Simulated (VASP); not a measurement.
NbAl2N3: relaxation of cell and atoms with PBE

NbAl2N3:

```
CELL_PARAMETERS angstrom
3.59007 0.00000 0.00000
-1.79504 3.10909 0.00000
0.00000 0.00000 6.70950
ATOMIC_POSITIONS crystal
Al 0.66667 0.33333 0.24807
Al 0.66667 0.33333 0.75193
Nb 0.00000 0.00000 0.00000
N 0.00000 0.00000 0.50000
N 0.33333 0.66667 0.00000
N 0.33333 0.66667 0.50000
```

The cell was generated, and may not be a known phase.

| Item | Value |
| --- | --- |
| Program | VASP 6.6.1 |
| Task | relaxation of cell and atoms |
| Functional | PBE |
| Potentials or basis | VASP PAW PBE potentials, release 64 (Al, Nb_sv, N) |
| Cutoff | 600 eV |
| k mesh | 4 × 4 × 2 |
| Occupations | gaussian, width 0.15 eV |
| Spin | no spin polarisation |
| Dipole correction | no |
| Further INCAR settings | ALGO = Normal; EDIFF = 1e-07; IBRION = 2; EDIFFG = -0.08; NSW = 36; ISIF = 3 |

```json
{"Relaxed volume": "12.52 Å³/atom", "Relaxed cell": "a = 3.448 Å, b = 3.448 Å, c = 7.300 Å, α = 90.00°, β = 90.00°, γ = 120.00°", "Space group after relaxing (to 0.1 Å)": "P-6m2 (No. 187)", "Energy gained by relaxing": "491.7 meV/atom", "Ionic steps": "14", "Pressure after relaxing": "0.4 GPa", "Largest force after relaxing": "0.079 eV/Å", "Band gap on the k mesh": "zero (bands 17 and 18 overlap by 0.61 eV)"}
```

Forces in eV/Å, atoms in the order of the input:
```
Al   0.000  0.000 -0.079
Al   0.000  0.000  0.079
Nb   0.000  0.000  0.000
N    0.000  0.000  0.000
N    0.000  0.000  0.000
N    0.000  0.000  0.000
```

Step by step:
| step | energy change (eV) | largest force (eV/Å) | pressure (GPa) | volume (Å³) |
| --- | --- | --- | --- | --- |
| 1 | 0.0000 | 3.9031 | 0.29 | 74.89 |
| 2 | -1.3874 | 3.2543 | -3.84 | 75.12 |
| 3 | -1.5468 | 6.7719 | 4.83 | 75.64 |
| 4 | -2.5736 | 1.7190 | -5.25 | 75.33 |
| 5 | -2.7448 | 1.6050 | -2.47 | 75.50 |
| 6 | -2.8173 | 0.0393 | -4.23 | 75.43 |
| 7 | -2.8210 | 0.2147 | -4.00 | 75.44 |
| 8 | -2.7856 | 0.0843 | 11.37 | 70.88 |
| 9 | -2.9211 | 0.1409 | 2.47 | 73.27 |
| 10 | -2.9417 | 0.4295 | -0.04 | 75.14 |
| 11 | -2.9440 | 0.2982 | 0.54 | 74.67 |
| 12 | -2.9490 | 0.0497 | -0.82 | 75.54 |
| 13 | -2.9491 | 0.0825 | -0.64 | 75.42 |
| 14 | -2.9503 | 0.0787 | 0.42 | 75.14 |

Final structure:
```xyz
6
Lattice="3.4477 0.0000 0.0000 -1.7238 2.9858 0.0000 0.0000 0.0000 7.2997" Properties=species:S:1:pos:R:3 pbc="T T T"
Al    1.7238    0.9953    2.4137
Al    1.7238    0.9953    4.8860
Nb    1.7238    2.9858    0.0000
N     1.7238    2.9858    3.6499
N     0.0000    1.9905    7.2997
N     0.0000    1.9905    3.6499
```

Levels at points of the mesh, in eV from the Fermi level:
| k point | band 14 | band 15 | band 16 | band 17 | band 18 | band 19 | band 20 | band 21 |
| --- | --- | --- | --- | --- | --- | --- | --- | --- |
| (0.00, 0.00, 0.00) | -3.87 | -1.33 | -1.33 | 0.11 | 0.74 | 0.74 | 1.29 | 1.35 |
| (0.50, 0.00, 0.00) | -3.14 | -1.80 | -0.46 | -0.45 | -0.08 | 1.59 | 2.20 | 2.57 |
| (0.00, 0.00, 0.50) | -2.19 | -1.34 | -1.34 | -0.64 | 0.12 | 0.78 | 0.78 | 1.91 |
| (0.50, 0.00, 0.50) | -3.54 | -1.00 | -0.83 | 0.01 | 0.45 | 1.49 | 2.17 | 2.37 |

Run time: 4.7 min on 1 thread of Intel Xeon 8481C (shared host), peak memory 0.23 GiB.

Caveat: the k points lie up to 0.53 Å⁻¹ apart in the final cell, too coarse for converged energies and pressures of a metal; the relaxation stopped at a loose force limit of 0.08 eV/Å, so its end isn't a converged minimum.
